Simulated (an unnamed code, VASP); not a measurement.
One calculation of TiRe3, two programs

```
Ti Re
1.0
     3.91535    0.00000    0.00000
     0.00000    3.91535    0.00000
     0.00000    0.00000    3.91535
Ti Re
1 3
Direct
  0.00000 0.00000 0.00000
  0.00000 0.50000 0.50000
  0.50000 0.00000 0.50000
  0.50000 0.50000 0.00000
```

Alike in both runs: functional r2SCAN; k mesh 12 × 12 × 12; occupations gaussian, width 0.1 eV; no spin polarisation.

The unnamed code relaxed the structure, and its values are those at the end. VASP's run is a single point on that final structure, the one shown.

|  | VASP | unnamed code |
| --- | --- | --- |
| version | VASP 6.6.1 | unnamed code |
| potentials or method | VASP PAW PBE potentials, release 64 (Ti_sv, Re) | scalar-relativistic, plane waves, PAW |
| plane-wave cutoff (eV) | 520 | 500 |
| valence electrons in the cell | 33 | 57 |

The unnamed code gave:

| Quantity | Value |
| --- | --- |
| gap on the k mesh at the Fermi level (eV) | none |
| pressure (GPa) | 0.0 |

**Question.** Which values does VASP return?

**Answer.** gap on the k mesh at the Fermi level (eV): none; pressure (GPa): 0.3.

VASP's potentials were made for PBE, not for r2SCAN. A gap of «none» marks a metal or a gap that the smearing closes. VASP's potentials hold 33 valence electrons a cell and the unnamed code's 57, so a difference there can come from the potentials and not from the codes.

Spin-orbit coupling is off throughout.

Cost of the runs:

|  | unnamed code | VASP |
| --- | --- | --- |
| wall time | 85 s | not given |
| run on | 1 thread | 1 core |
| processor | Arm Neoverse V2 | Intel Xeon Platinum 8488C (Sapphire Rapids) |
| launch command | `dft run input.yaml --threads 1 --pin off --max-ram 2560MiB --backend cpu --events-out ev --progress --plain --runs-dir out` | `mpirun -np 1 vasp_std > vasp.out` |

Each run was timed once on a host shared with other jobs, which can slow it. The unnamed code's time covers its whole relaxation, of 4 steps. The unnamed code was a development build. These times show the scale of the cost.
